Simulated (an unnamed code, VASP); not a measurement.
**Two plane-wave programs on Ni**

```xyz
2
Lattice="2.4446 0.0000 0.0000 -1.2223 2.1171 0.0000 0.0000 0.0000 4.0217" Properties=species:S:1:pos:R:3 pbc="T T T"
Ni    0.0000    1.4114    1.0054
Ni    1.2223    0.7057    3.0163
```

Alike in both runs: functional PBEsol; k mesh 18 × 18 × 10; occupations gaussian, width 0.1 eV; collinear spin.

The unnamed code relaxed the structure, and its values are those at the end. VASP's run is a single point on that final structure, the one shown.

|  | VASP | unnamed code |
| --- | --- | --- |
| version | VASP 6.6.1 | unnamed code |
| potentials or method | VASP PAW PBE potentials, release 64 (Ni) | scalar-relativistic, plane waves, PAW |
| plane-wave cutoff (eV) | 600 | 420 |
| valence electrons in the cell | 20 | 36 |

The unnamed code gave:

* gap on the k mesh at the Fermi level (eV): none
* pressure (GPa): 0.0
* net moment per atom (μB): 0.62
* size of the moment on the site where the two differ most (μB): 0.65

Q: What did VASP give for the same quantities?

A: gap on the k mesh at the Fermi level (eV): none; pressure (GPa): -0.2; net moment per atom (μB): 0.61; size of the moment on the site where the two differ most (μB): 0.61.

VASP's potentials were made for PBE, not for PBEsol. Site moments also hang on the region over which each program counts them. A gap of «none» marks a metal or a gap that the smearing closes. VASP's potentials hold 20 valence electrons a cell and the unnamed code's 36, so a difference there can come from the potentials and not from the codes.

Time and hardware:

- unnamed code: 63 s of wall time on 1 thread of an Arm Neoverse V1, started by `dft run input.yaml --threads 1 --pin off --max-ram 2560MiB --backend cpu --events-out ev --progress --plain --runs-dir out`.

Each time is that of a single run on a host shared with other jobs, which can slow it. The unnamed code's time covers its whole relaxation, of 4 steps. The unnamed code was a development build.
